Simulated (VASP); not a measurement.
# Rh (Fm-3m) in VASP: further runs, part 2 of 2

VASP 6.6.1. The steps go on from the part before.

## Step 4: Electric field gradients, PBE (volume scaled by 0.98)

INCAR

```
SYSTEM = Rh
PREC = Accurate
ENCUT = 520
EDIFF = 1E-8
ISMEAR = -1
SIGMA = 0.05
LREAL = .FALSE.
LASPH = .TRUE.
NELM = 80
ALGO = Normal
ISIF = 2
LWAVE = .FALSE.
LCHARG = .FALSE.
GGA = PE
LEFG = .TRUE.
NBANDS = 14
```

KPOINTS

```
regular mesh
0
G
  16 16 16
  0 0 0
```

POSCAR

```
Rh
1.0
    0.0000000000      1.9024335035      1.9024335035
    1.9024335035      0.0000000000      1.9024335035
    1.9024335035      1.9024335035      0.0000000000
Rh
1
Direct
    0.0000000000      0.0000000000      0.0000000000
```

Potentials or basis: VASP PAW PBE potentials, release 64 (Rh_pv).

Launch:

```sh
$ cat potpaw_PBE.64/Rh_pv/POTCAR > POTCAR
$ mpirun -np 1 vasp_std > vasp.out
```

OUTCAR:

```text
SYSTEM = Rh
   PREC = Accurate
   ENCUT = 520
   EDIFF = 1E-8
   ISMEAR = -1
   LREAL = .FALSE.
   LASPH = .TRUE.
   NELM = 80
   ISIF = 2
   GGA = PE

 ion  position               nearest neighbor table
   1  0.000  0.000  0.000-

  LATTYP: Found a face centered cubic cell.
 ALAT       =     3.8048670070

  Lattice vectors:

 A1 = (   0.0000000000,   1.9024335035,   1.9024335035)
 A2 = (   1.9024335035,   0.0000000000,   1.9024335035)
 A3 = (   1.9024335035,   1.9024335035,   0.0000000000)

Analysis of symmetry for initial positions (statically):
=====================================================================
 Subroutine PRICEL returns:
 Original cell was already a primitive cell.

 Routine SETGRP: Setting up the symmetry group for a
 face centered cubic supercell.

 Subroutine GETGRP returns: Found 48 space group operations
 (whereof 48 operations were pure point group operations)
 out of a pool of 48 trial point group operations.

The static configuration has the point symmetry O_h .

Analysis of symmetry for dynamics (positions and initial velocities):
=====================================================================
 Subroutine PRICEL returns:
 Original cell was already a primitive cell.

 Routine SETGRP: Setting up the symmetry group for a
 face centered cubic supercell.

 Subroutine GETGRP returns: Found 48 space group operations
 (whereof 48 operations were pure point group operations)
 out of a pool of 48 trial point group operations.

The dynamic configuration has the point symmetry O_h .
[... 161 lines left out ...]
      9      10.8872      2.00000
     10      27.8716      0.00000
     11      32.4154      0.00000
     12      33.3238      0.00000
     13      33.3238      0.00000
     14      33.3238      0.00000
[... 377 lines left out ...]
      1     -34.5684      2.00000
      2     -34.5204      2.00000
      3     -34.5049      2.00000
      4       4.3391      2.00000
      5       8.6070      2.00000
      6       8.9517      2.00000
      7       8.9993      2.00000
      8      10.7009      2.00000
      9      10.9124      2.00000
     10      28.4515      0.00000
     11      31.6308      0.00000
     12      32.4168      0.00000
     13      33.3729      0.00000
     14      34.1779      0.00000

 [... further k-points ...]

------------------------ aborting loop because EDIFF is reached ----------------------------------------

  FORCE on cell =-STRESS in cart. coord.  units (eV):
  Direction    XX          YY          ZZ          XY          YZ          ZX
  --------------------------------------------------------------------------------------
  -------------------------------------------------------------------------------------
  Total        0.4731836      0.4731836      0.4731836     -0.0000000      0.0000000      0.0000000
  in kB       55.0531087     55.0531087     55.0531087     -0.0000000      0.0000000      0.0000000
  external PRESSURE =      55.0531087 kB  Pullay stress =       0.0000000 kB

 VOLUME and BASIS-vectors are now :
 -----------------------------------------------------------------------------
  energy-cutoff  :      520.00
  volume of cell :       13.77
      direct lattice vectors                 reciprocal lattice vectors
     0.000000000  1.902433503  1.902433503    -0.262821276  0.262821276  0.262821276
     1.902433503  0.000000000  1.902433503     0.262821276 -0.262821276  0.262821276
     1.902433503  1.902433503  0.000000000     0.262821276  0.262821276 -0.262821276

 POSITION                                       TOTAL-FORCE (eV/Angst)
 -----------------------------------------------------------------------------------
      0.00000      0.00000      0.00000        -0.000000      0.000000      0.000000
 -----------------------------------------------------------------------------------
    total drift:                                0.000000     -0.000000      0.000000

  FREE ENERGIE OF THE ION-ELECTRON SYSTEM (eV)
  ---------------------------------------------------
  free  energy   TOTEN  =        -7.2590825201 eV

  energy  without entropy=       -7.2470252138  energy(sigma->0) =       -7.25305387

 Electric field gradients (V/A^2)
---------------------------------------------------------------------
 ion       V_xx      V_yy      V_zz      V_xy      V_xz      V_yz
---------------------------------------------------------------------
   1      -0.000     0.000    -0.000     0.001     0.001     0.001
---------------------------------------------------------------------

 Electric field gradients after diagonalization (V/A^2)
 (convention: |V_zz| > |V_xx| > |V_yy|)
----------------------------------------------------------------------
 ion       V_xx      V_yy      V_zz     asymmetry (V_yy - V_xx)/ V_zz
----------------------------------------------------------------------
   1      -0.001    -0.001     0.001       0.000
----------------------------------------------------------------------

           NMR quadrupolar parameters

 Cq : quadrupolar parameter    Cq=e*Q*V_zz/h
 eta: asymmetry parameters     (V_yy - V_xx)/ V_zz
 Q  : nuclear electric quadrupole moment in mb (millibarn)
----------------------------------------------------------------------
 ion       Cq(MHz)       eta       Q (mb)
----------------------------------------------------------------------
   1       0.000       0.000       1.000
----------------------------------------------------------------------
```

It took 20 s on 1 thread of Intel Xeon Platinum 8259CL at 2.50GHz (Skylake/Cascade Lake), shared host; peak memory 0.14 GiB.

What came out:

```
Free energy : -7.2591 eV
Pressure    : 5.5 GPa
```

Caveat: the cell differs from its parent crystal (volume scaled by 0.98); without QUAD_EFG the Cq values of the log hold for a quadrupole moment of 1 mb, not for the nuclei.

## Step 5: Electric field gradients, PBE

This run uses another cell than the first one, of 14.05 Å³/atom, 1.042 times its volume.

INCAR

```
SYSTEM = Rh
PREC = Accurate ; ENCUT = 520
EDIFF = 1E-8 ; ISMEAR = -1
SIGMA = 0.05 ; LREAL = .FALSE.
LASPH = .TRUE. ; NELM = 100
ALGO = Normal ; ISIF = 2
LWAVE = .FALSE. ; LCHARG = .FALSE.
GGA = PE ; LEFG = .TRUE.
NBANDS = 14
```

KPOINTS is that of step 4.

POSCAR

```
Rh
1.0
    0.0000000000      1.9152881739      1.9152881739
    1.9152881739      0.0000000000      1.9152881739
    1.9152881739      1.9152881739      0.0000000000
Rh
1
Direct
    0.0000000000      0.0000000000      0.0000000000
```

Potentials or basis: VASP PAW PBE potentials, release 64 (Rh_pv).

Launch:

```sh
$ cat potpaw_PBE.64/Rh_pv/POTCAR > POTCAR
$ mpirun -np 1 vasp_std > vasp.out
```

OUTCAR:

```text
SYSTEM = Rh
   PREC = Accurate
   ENCUT = 520
   EDIFF = 1E-8
   ISMEAR = -1
   LREAL = .FALSE.
   LASPH = .TRUE.
   NELM = 100
   ISIF = 2
   GGA = PE

 ion  position               nearest neighbor table
   1  0.000  0.000  0.000-

  LATTYP: Found a face centered cubic cell.
 ALAT       =     3.8305763478

  Lattice vectors:

 A1 = (   0.0000000000,   1.9152881739,   1.9152881739)
 A2 = (   1.9152881739,   0.0000000000,   1.9152881739)
 A3 = (   1.9152881739,   1.9152881739,   0.0000000000)

[... 611 lines left out ...]
    total drift:                                0.000000      0.000000      0.000000

  FREE ENERGIE OF THE ION-ELECTRON SYSTEM (eV)
  ---------------------------------------------------
  free  energy   TOTEN  =        -7.2640226164 eV

  energy  without entropy=       -7.2515939178  energy(sigma->0) =       -7.25780827

 Electric field gradients (V/A^2)
---------------------------------------------------------------------
 ion       V_xx      V_yy      V_zz      V_xy      V_xz      V_yz
---------------------------------------------------------------------
   1      -0.000    -0.000     0.000     0.000     0.000     0.000
---------------------------------------------------------------------

 Electric field gradients after diagonalization (V/A^2)
 (convention: |V_zz| > |V_xx| > |V_yy|)
----------------------------------------------------------------------
 ion       V_xx      V_yy      V_zz     asymmetry (V_yy - V_xx)/ V_zz
----------------------------------------------------------------------
   1      -0.000    -0.000     0.000       0.000
----------------------------------------------------------------------

           NMR quadrupolar parameters

 Cq : quadrupolar parameter    Cq=e*Q*V_zz/h
 eta: asymmetry parameters     (V_yy - V_xx)/ V_zz
 Q  : nuclear electric quadrupole moment in mb (millibarn)
----------------------------------------------------------------------
 ion       Cq(MHz)       eta       Q (mb)
----------------------------------------------------------------------
   1       0.000       0.000       1.000
----------------------------------------------------------------------
```

OSZICAR:

```text
N       E                     dE             d eps       ncg     rms          rms(c)
DAV:   1     0.118883557863E+03    0.11888E+03   -0.87893E+03  4090   0.114E+03
DAV:   2    -0.618102657178E+01   -0.12506E+03   -0.11945E+03  4588   0.339E+02
DAV:   3    -0.775843723734E+01   -0.15774E+01   -0.15749E+01  4768   0.418E+01
DAV:   4    -0.776423301520E+01   -0.57958E-02   -0.57956E-02  4780   0.261E+00
DAV:   5    -0.776428553147E+01   -0.52516E-04   -0.52517E-04  4798   0.218E-01    0.961E+00
DAV:   6    -0.728158706568E+01    0.48270E+00   -0.84235E-01  4330   0.125E+01    0.329E+00
DAV:   7    -0.726732199542E+01    0.14265E-01   -0.17410E-02  4678   0.150E+00    0.159E+00
DAV:   8    -0.726414119355E+01    0.31808E-02   -0.32544E-03  4324   0.763E-01    0.170E-01
DAV:   9    -0.726402071264E+01    0.12048E-03   -0.10595E-04  4360   0.143E-01    0.113E-02
DAV:  10    -0.726402251297E+01   -0.18003E-05   -0.32633E-06  4696   0.221E-02    0.279E-03
DAV:  11    -0.726402262571E+01   -0.11274E-06   -0.31700E-07  4606   0.771E-03    0.709E-04
DAV:  12    -0.726402259820E+01    0.27501E-07   -0.79171E-09  2972   0.128E-03    0.862E-05
DAV:  13    -0.726402261010E+01   -0.11893E-07   -0.29060E-10  2162   0.230E-04    0.539E-05
DAV:  14    -0.726402261637E+01   -0.62741E-08   -0.23773E-11  2048   0.649E-05
   1 F= -.72640226E+01 E0= -.72578083E+01  d E =-.124287E-01
```

stdout:

```text
POSCAR found type information on POSCAR Rh
 POSCAR found :  1 types and       1 ions
 scaLAPACK will be used
 LDA part: xc-table for (Slater+PW92), standard interpolation
 POSCAR, INCAR and KPOINTS ok, starting setup
 FFT: planning ... GRIDC
 FFT: planning ... GRID_SOFT
 FFT: planning ... GRID
 WAVECAR not read
 entering main loop
ion   1
```

It took 21 s on 1 thread of Intel Xeon Platinum 8259CL at 2.50GHz (Skylake/Cascade Lake), shared host; peak memory 0.14 GiB.

Results:

```
Free energy : -7.2640 eV
Pressure    : 0.0 GPa
```

Levels at points of the mesh, in eV from the Fermi level:
| k point | band 3 | band 4 | band 5 | band 6 | band 7 | band 8 | band 9 | band 10 | band 11 | band 12 |
| --- | --- | --- | --- | --- | --- | --- | --- | --- | --- | --- |
| (0.00, 0.00, 0.00) | -46.33 | -7.79 | -2.96 | -2.96 | -2.96 | -0.95 | -0.95 | 16.02 | 20.61 | 21.36 |
| (0.50, 0.00, 0.00) | -46.42 | -5.93 | -3.04 | -3.04 | 0.56 | 0.56 | 0.77 | 8.43 | 15.52 | 20.61 |
| (0.50, 0.50, 0.00) | -46.58 | -6.10 | -5.74 | 0.53 | 0.96 | 0.96 | 3.25 | 12.01 | 13.21 | 13.21 |

Caveat: without QUAD_EFG the Cq values of the log hold for a quadrupole moment of 1 mb, not for the nuclei.

## Step 6: Summary

```csv
cell,gap on the mesh (eV),pressure (GPa)
"a = 2.672 Å, angles 60.0°, 1 atom",none,11.7
"a = 2.690 Å, angles 60.0°, 1 atom",none,5.5
"a = 2.709 Å, angles 60.0°, 1 atom",none,0.0
```

Alike in all rows: task electric field gradients; level PBE; potentials or basis VASP PAW PBE potentials, release 64 (Rh_pv); no spin polarisation; k mesh 16 × 16 × 16; cutoff (eV) 520; smearing fermi-dirac 0.05 eV.

Absolute energies hang on the potentials; compare differences alone.
